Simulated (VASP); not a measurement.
# Ge (Pm-3m) in VASP: further runs

Ge is run at these levels: PBE; tasks: single point.

Program: VASP 6.6.1. These are calculated values, not measurements. Logs are shortened: lines on timing, memory, paths and dates and some standing lists are left out, and cuts for length are marked.

## Step 1: The cell of the first run

Symmetry: Pm-3m, No. 221, cubic system. Conventional cell: a = 2.730 Å, b = 2.730 Å, c = 2.730 Å, α = 90.00°, β = 90.00°, γ = 90.00°. Within 3.6 Å of Ge (site symmetry m-3m) lie 6 Ge at 2.73 Å.

## Step 2: Single point, PBE (volume scaled by 1.02)

Contents of INCAR:

```
PREC = Accurate
ENCUT = 520
EDIFF = 1E-6
ISMEAR = -1
SIGMA = 0.05
LREAL = False
LASPH = True
NELM = 60
ALGO = Normal
ISIF = 2
LWAVE = False
LCHARG = False
GGA = PE
NBANDS = 13
```

Contents of KPOINTS:

```
Automatic mesh
0
Gamma
  13 13 13
```

Contents of POSCAR:

```
Ge
1.0
    2.7300352061      0.0000000000      0.0000000000
    0.0000000000      2.7300352061      0.0000000000
    0.0000000000      0.0000000000      2.7300352061
Ge
1
Direct
    0.0000000000      0.0000000000      0.0000000000
```

Potentials or basis: VASP PAW PBE potentials, release 64 (Ge_d).

Run with:

```console
$ cat potpaw_PBE.64/Ge_d/POTCAR > POTCAR
$ mpirun -np 1 vasp_std > vasp.out
```

OUTCAR:

```text
PREC = Accurate
   ENCUT = 520
   EDIFF = 1E-6
   ISMEAR = -1
   LREAL = False
   LASPH = True
   NELM = 60
   ISIF = 2
   GGA = PE

 ion  position               nearest neighbor table
   1  0.000  0.000  0.000-

  LATTYP: Found a simple cubic cell.
 ALAT       =     2.7300352061

  Lattice vectors:

 A1 = (   2.7300352061,   0.0000000000,   0.0000000000)
 A2 = (   0.0000000000,   2.7300352061,   0.0000000000)
 A3 = (   0.0000000000,   0.0000000000,   2.7300352061)

Analysis of symmetry for initial positions (statically):
=====================================================================
 Subroutine PRICEL returns:
 Original cell was already a primitive cell.

 Routine SETGRP: Setting up the symmetry group for a
 simple cubic supercell.

 Subroutine GETGRP returns: Found 48 space group operations
 (whereof 48 operations were pure point group operations)
 out of a pool of 48 trial point group operations.

The static configuration has the point symmetry O_h .

Analysis of symmetry for dynamics (positions and initial velocities):
=====================================================================
 Subroutine PRICEL returns:
 Original cell was already a primitive cell.

 Routine SETGRP: Setting up the symmetry group for a
 simple cubic supercell.

 Subroutine GETGRP returns: Found 48 space group operations
 (whereof 48 operations were pure point group operations)
 out of a pool of 48 trial point group operations.

The dynamic configuration has the point symmetry O_h .

 Subroutine INISYM returns: Found 48 space group operations
 (whereof 48 operations are pure point group operations),
 and found     1 'primitive' translations

----------------------------------------------------------------------------------------

                                     Primitive cell

  volume of cell :      20.3472

  direct lattice vectors                    reciprocal lattice vectors
     2.730035206  0.000000000  0.000000000     0.366295643  0.000000000  0.000000000
     0.000000000  2.730035206  0.000000000     0.000000000  0.366295643  0.000000000
     0.000000000  0.000000000  2.730035206     0.000000000  0.000000000  0.366295643

  length of vectors
     2.730035206  2.730035206  2.730035206     0.366295643  0.366295643  0.366295643

  position of ions in fractional coordinates (direct lattice)
     0.000000000  0.000000000  0.000000000

  ion indices of the primitive-cell ions
   primitive index   ion index
                 1           1

----------------------------------------------------------------------------------------

 KPOINTS: Automatic mesh

Automatic generation of k-mesh.
 Grid dimensions read from file:
 generate k-points for:   13   13   13

 Generating k-lattice:

  Cartesian coordinates                     Fractional coordinates (reciprocal lattice)
     0.028176588  0.000000000  0.000000000     0.076923077  0.000000000  0.000000000
     0.000000000  0.028176588  0.000000000     0.000000000  0.076923077  0.000000000
     0.000000000  0.000000000  0.028176588     0.000000000  0.000000000  0.076923077

  Length of vectors
     0.028176588  0.028176588  0.028176588

  Shift w.r.t. Gamma in fractional coordinates (k-lattice)
     0.000000000  0.000000000  0.000000000

 Subroutine IBZKPT returns following result:
 ===========================================

 Found     84 irreducible k-points:

 Following reciprocal coordinates:
            Coordinates               Weight
  0.000000  0.000000  0.000000      1.000000
  0.076923  0.000000  0.000000      6.000000
  0.153846  0.000000  0.000000      6.000000
  0.230769  0.000000  0.000000      6.000000
  0.307692  0.000000  0.000000      6.000000
  0.384615  0.000000  0.000000      6.000000
[... 16 lines left out ...]
  0.307692  0.307692  0.000000     12.000000
  0.384615  0.307692  0.000000     24.000000
 [... further k-points ...]
   k-points           NKPTS =     84   k-points in BZ     NKDIM =     84   number of bands    NBANDS=     13
   number of dos      NEDOS =    301   number of ions     NIONS =      1
   total plane-waves  NPLWV =   8000
   dimension x,y,z NGX =    20 NGY =   20 NGZ =   20
   dimension x,y,z NGXF=    40 NGYF=   40 NGZF=   40
   ions per type =               1
   NGX,Y,Z   is equivalent  to a cutoff of  12.18, 12.18, 12.18 a.u.
   NGXF,Y,Z  is equivalent  to a cutoff of  24.36, 24.36, 24.36 a.u.
 SYSTEM =  unknown system
   PREC   = accura    normal or accurate (medium, high low for compatibility)
   ISTART =      0    job   : 0-new  1-cont  2-samecut
   ICHARG =      2    charge: 1-file 2-atom 10-const
   ISPIN  =      1    spin polarized calculation?
   LNONCOLLINEAR =      F non collinear calculations
   LSORBIT =      F    spin-orbit coupling
   LASPH  =      T    aspherical Exc in radial PAW
   ENCUT  =  520.0 eV  38.22 Ry    6.18 a.u.   5.08  5.08  5.08*2*pi/ulx,y,z
   NELM   =     60;   NELMIN=  2; NELMDL= -5     # of ELM steps
   EDIFF  = 0.1E-05   stopping-criterion for ELM
   LREAL  =      F    real-space projection
   EDIFFG = 0.1E-04   stopping-criterion for IOM
   NSW    =      0    number of steps for IOM
   IBRION =     -1    ionic relax: 0-MD 1-quasi-New 2-CG
   NFREE  =      0    steps in history (QN), initial steepest desc. (CG)
   ISIF   =      2    stress and relaxation
   ISYM   =      2    0-nonsym 1-usesym 2-fastsym
   POTIM  = 0.5000    time-step for ionic-motion
   TEBEG  =    0.0;   TEEND  =   0.0 temperature during run
   PSTRESS=    0.0 pullay stress
   NELECT =      14.0000    total number of electrons
   NUPDOWN=      -1.0000    fix difference up-down
   EMIN   =  10.00;   EMAX   =-10.00  energy-range for DOS
   EFERMI =   0.00;   METHOD = LEGACY
   ISMEAR =    -1;   SIGMA  =   0.05  broadening in eV -4-tet -1-fermi 0-gaus
   EFERMI_NEDOS =   21; number of points for ismear=-14 and -15
   IALGO  =     38    algorithm
   IMIX   =      4    mixing-type and parameters
     AMIX     =   0.40;   BMIX     =  1.00
     AMIX_MAG =   1.60;   BMIX_MAG =  1.00
  volume/ion in A,a.u.               =      20.35       137.31
  Fermi-wavevector in a.u.,A,eV,Ry     =   1.445271  2.731166 28.419958  2.088808
  Thomas-Fermi vector in A             =   2.563472
   LORBIT       =      0    0 simple, 1 ext, 2 COOP (PROOUT), +10 PAW based schemes
   GGA     = PE    functional components
   LHFCALC =     F    Hartree Fock is set to
   AEXX    =    0.0000 exact exchange contribution
   IVDW    =     0    specifies the selected vdW correction
   LEPSILON=     F    determine dielectric tensor
   LRPA    =     F    only Hartree local field effects (RPA)
 non-spin polarized calculation
  energy-cutoff  :      520.00
  volume of cell :       20.35
 maximum number of plane-waves:       556
   NGX = 11   NGY = 11   NGZ = 11

 number of electron      13.9999996 magnetization

 Free energy of the ion-electron system (eV)
  ---------------------------------------------------
  ext. energy  EPLUGINS =         0.00000000
  ---------------------------------------------------
  free energy    TOTEN  =        -4.27870803 eV

  energy without entropy =       -4.27431038  energy(sigma->0) =       -4.27650920

 E-fermi :   5.7599     XC(G=0): -10.8015

 val. band max:        5.7352780095   @ k =   0.4615   0.4615   0.3846
 cond. band min:       5.7727612719   @ k =   0.2308   0.0000   0.0000
 fundamental gap:      0.0374832624
 Fermi energy:         5.7598925936

 k-point     1 :       0.0000    0.0000    0.0000
  band No.  band energies     occupation
      1     -18.9490      2.00000
      2     -18.9490      2.00000
      3     -18.7208      2.00000
      4     -18.7208      2.00000
      5     -18.7208      2.00000
      6      -6.8619      2.00000
      7      12.1707      0.00000
      8      12.1707      0.00000
      9      12.1707      0.00000
     10      15.6408      0.00000
     11      15.6408      0.00000
     12      17.9117      0.00000
     13      34.0421      0.00000

 k-point     2 :       0.0769    0.0000    0.0000
  band No.  band energies     occupation
      1     -18.9483      2.00000
      2     -18.9387      2.00000
      3     -18.7242      2.00000
      4     -18.7242      2.00000
      5     -18.7205      2.00000
      6      -6.7485      2.00000
      7      10.6122      0.00000
      8      12.2790      0.00000
      9      12.2790      0.00000
     10      15.7425      0.00000
     11      16.7177      0.00000
     12      18.6902      0.00000
     13      31.3607      0.00000

 k-point     3 :       0.1538    0.0000    0.0000
  band No.  band energies     occupation
      1     -18.9464      2.00000
      2     -18.9101      2.00000
      3     -18.7337      2.00000
      4     -18.7337      2.00000
      5     -18.7197      2.00000
      6      -6.4094      2.00000
      7       8.1610      0.00000
      8      12.5972      0.00000
      9      12.5972      0.00000
     10      16.0456      0.00000
     11      17.4578      0.00000
     12      21.2647      0.00000
     13      28.7695      0.00000
[... 305 lines left out ...]
 k-point    23 :       0.3077    0.3077    0.0000
  band No.  band energies     occupation
      1     -18.8805      2.00000
      2     -18.8134      2.00000
      3     -18.7573      2.00000
      4     -18.7561      2.00000
      5     -18.7517      2.00000
      6      -3.3237      2.00000
      7       4.8535      2.00000
      8       5.7152      1.41950
      9      14.5384      0.00000
     10      15.3047      0.00000
     11      19.9511      0.00000
     12      25.7025      0.00000
     13      26.3765      0.00000

 k-point    24 :       0.3846    0.3077    0.0000
  band No.  band energies     occupation
      1     -18.8725      2.00000
      2     -18.8285      2.00000
      3     -18.7681      2.00000
      4     -18.7555      2.00000
      5     -18.7203      2.00000
      6      -2.4221      2.00000
      7       3.3620      2.00000
      8       6.1184      0.00154
      9      12.8932      0.00000
     10      15.9604      0.00000
     11      20.8653      0.00000
     12      24.4705      0.00000
     13      25.0243      0.00000

 [... further k-points ...]
[... 5 lines left out ...]
  --------------------------------------------------------------------------------------
  -------------------------------------------------------------------------------------
  Total       -0.1737772     -0.1737772     -0.1737772     -0.0000000     -0.0000000      0.0000000
  in kB      -13.6835459    -13.6835459    -13.6835459     -0.0000000     -0.0000000      0.0000000
  external PRESSURE =     -13.6835459 kB  Pullay stress =       0.0000000 kB

 VOLUME and BASIS-vectors are now :
 -----------------------------------------------------------------------------
  energy-cutoff  :      520.00
  volume of cell :       20.35
      direct lattice vectors                 reciprocal lattice vectors
     2.730035206  0.000000000  0.000000000     0.366295643  0.000000000  0.000000000
     0.000000000  2.730035206  0.000000000     0.000000000  0.366295643  0.000000000
     0.000000000  0.000000000  2.730035206     0.000000000  0.000000000  0.366295643

 POSITION                                       TOTAL-FORCE (eV/Angst)
 -----------------------------------------------------------------------------------
      0.00000      0.00000      0.00000         0.000000      0.000000      0.000000
 -----------------------------------------------------------------------------------
    total drift:                                0.000000      0.000000      0.000000

  FREE ENERGIE OF THE ION-ELECTRON SYSTEM (eV)
  ---------------------------------------------------
  free  energy   TOTEN  =        -4.2787080269 eV

  energy  without entropy=       -4.2743103752  energy(sigma->0) =       -4.27650920
```

It took 22 s on 1 thread of Intel Xeon 8259CL, shared host; peak memory 0.13 GiB.

Results:

| Quantity | Value |
| --- | --- |
| Free energy | -4.2787 eV |
| Pressure | -1.4 GPa |
| Band gap on the k mesh | zero (band 7 reaches 12.17 eV, above the bottom of band 8 at 3.49 eV) |

## Step 3: Single point, PBE (volume scaled by 1.04)

Contents of INCAR:

```
PREC     = Accurate       # precision mode
ENCUT    = 520            # plane-wave cutoff, eV
EDIFF    = 1E-6           # SCF threshold, eV
ISMEAR   = -1             # smearing method
SIGMA    = 0.05           # smearing width, eV
LREAL    = False          # projectors in reciprocal space
LASPH    = True           # aspherical terms in the spheres
NELM     = 100            # most SCF steps
ALGO     = Normal         # electronic algorithm
ISIF     = 2              # what is computed and relaxed
LWAVE    = False          # write WAVECAR
LCHARG   = False          # write CHGCAR
GGA      = PE             # functional
NBANDS   = 13             # bands
```

KPOINTS is that of step 2.

Contents of POSCAR:

```
Ge
1.0
    2.7477632042      0.0000000000      0.0000000000
    0.0000000000      2.7477632042      0.0000000000
    0.0000000000      0.0000000000      2.7477632042
Ge
1
Direct
    0.0000000000      0.0000000000      0.0000000000
```

Potentials or basis: VASP PAW PBE potentials, release 64 (Ge_d).

Run with:

```console
$ cat potpaw_PBE.64/Ge_d/POTCAR > POTCAR
$ mpirun -np 1 vasp_std > vasp.out
```

Wall time 22 s (1 thread of Intel Xeon 8259CL, shared host); peak memory 0.14 GiB.

It converged, with:

```
Free energy            : -4.2743 eV
Pressure               : -2.5 GPa
Band gap on the k mesh : zero (band 7 reaches 11.87 eV, above the bottom of band 8 at 3.34 eV)
```

Levels at points of the mesh, in eV from the Fermi level:
| k point | band 3 | band 4 | band 5 | band 6 | band 7 | band 8 | band 9 | band 10 | band 11 | band 12 |
| --- | --- | --- | --- | --- | --- | --- | --- | --- | --- | --- |
| (0.00, 0.00, 0.00) | -24.48 | -24.48 | -24.48 | -12.47 | 6.31 | 6.31 | 6.31 | 9.81 | 9.81 | 11.96 |
